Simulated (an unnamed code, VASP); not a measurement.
## One calculation of Os, two programs

The input POSCAR:

```
Os
1.0
    4.8565177879      0.0000000000      0.0000000000
    0.0000000000      4.8565177879      0.0000000000
    0.0000000000      0.0000000000      4.8565177879
Os
8
Direct
    0.5000000000      0.5000000000      0.5000000000
    0.0000000000      0.0000000000      0.0000000000
    0.2500000000      0.0000000000      0.5000000000
    0.5000000000      0.2500000000      0.0000000000
    0.5000000000      0.7500000000      0.0000000000
    0.7500000000      0.0000000000      0.5000000000
    0.0000000000      0.5000000000      0.7500000000
    0.0000000000      0.5000000000      0.2500000000
```

File INCAR.step1:

```
SYSTEM = Os
PREC     = Accurate       ! precision mode
ENCUT    = 620            ! plane-wave cutoff, eV
ISMEAR   = 0              ! smearing method
SIGMA    = 0.1            ! smearing width, eV
LREAL    = .False.        ! projectors in reciprocal space
LASPH    = .True.         ! aspherical terms in the spheres
NELM     = 120            ! most SCF steps
NBANDS   = 74             ! bands
GGA      = PE             ! functional
ALGO     = Normal         ! electronic algorithm
EDIFF    = 1E-5           ! SCF threshold, eV
LWAVE    = .True.         ! write WAVECAR
LCHARG   = .False.        ! write CHGCAR
GGA_COMPAT= .False.
```

The input INCAR.step2:

```
SYSTEM = Os
PREC     = Accurate       ! precision mode
ENCUT    = 620            ! plane-wave cutoff, eV
EDIFF    = 1E-6           ! SCF threshold, eV
ISMEAR   = 0              ! smearing method
SIGMA    = 0.1            ! smearing width, eV
LREAL    = .False.        ! projectors in reciprocal space
LASPH    = .True.         ! aspherical terms in the spheres
NELM     = 120            ! most SCF steps
ALGO     = Normal         ! electronic algorithm
ISIF     = 2              ! what is computed and relaxed
LWAVE    = .False.        ! write WAVECAR
LCHARG   = .True.         ! write CHGCAR
METAGGA  = R2SCAN         ! meta-GGA
LMIXTAU  = .True.       
LELF     = .True.         ! ELF
LVHAR    = .True.       
NBANDS   = 74             ! bands
ISTART   = 1            
GGA_COMPAT= .False.
```

File KPOINTS:

```
Automatic mesh
0
Gamma
  4 4 4
  0 0 0
```

Input for the unnamed code:

```yaml
crystal:
  lattice:
    - [4.8565177879, 0.0, 0.0]
    - [0.0, 4.8565177879, 0.0]
    - [0.0, 0.0, 4.8565177879]
  atoms:
    - { symbol: Os, position: [0.5, 0.5, 0.5] }
    - { symbol: Os, position: [0.0, 0.0, 0.0] }
    - { symbol: Os, position: [0.25, 0.0, 0.5] }
    - { symbol: Os, position: [0.5, 0.25, 0.0] }
    - { symbol: Os, position: [0.5, 0.75, 0.0] }
    - { symbol: Os, position: [0.75, 0.0, 0.5] }
    - { symbol: Os, position: [0.0, 0.5, 0.75] }
    - { symbol: Os, position: [0.0, 0.5, 0.25] }
basis:
  ecutwfc: 500
kpoints:
  mp_grid: { grid: [4, 4, 4] }
hamiltonian:
  xc: r2scan
scf:
  occupations: { method: gaussian, width: 0.1 }
  lower_state_search: "off"
output:
  forces: true
  stress: true
  eigenvalues: true
```

Alike in both runs: task single point; functional r2SCAN; k mesh 4 × 4 × 4; occupations gaussian, width 0.1 eV; no spin polarisation.

|  | VASP | unnamed code |
| --- | --- | --- |
| version | VASP 6.6.1 | unnamed code |
| potentials or method | VASP PAW PBE potentials, release 64 (Os_sv_GW) | scalar-relativistic, plane waves, PAW |
| plane-wave cutoff (eV) | 620 | 500 |
| valence electrons in the cell | 128 | 128 |

|  | VASP | unnamed code | unnamed code less VASP |
| --- | --- | --- | --- |
| gap on the k mesh at the Fermi level (eV) | none | none | - |
| pressure (GPa) | 2.9 | 3.5 | +0.61 |

VASP's potentials were made for PBE, not for r2SCAN. A gap of «none» marks a metal or a gap that the smearing closes. The functional is the same, so the differences come from potentials, cutoffs and numerics.

Neither program's run includes spin-orbit coupling.
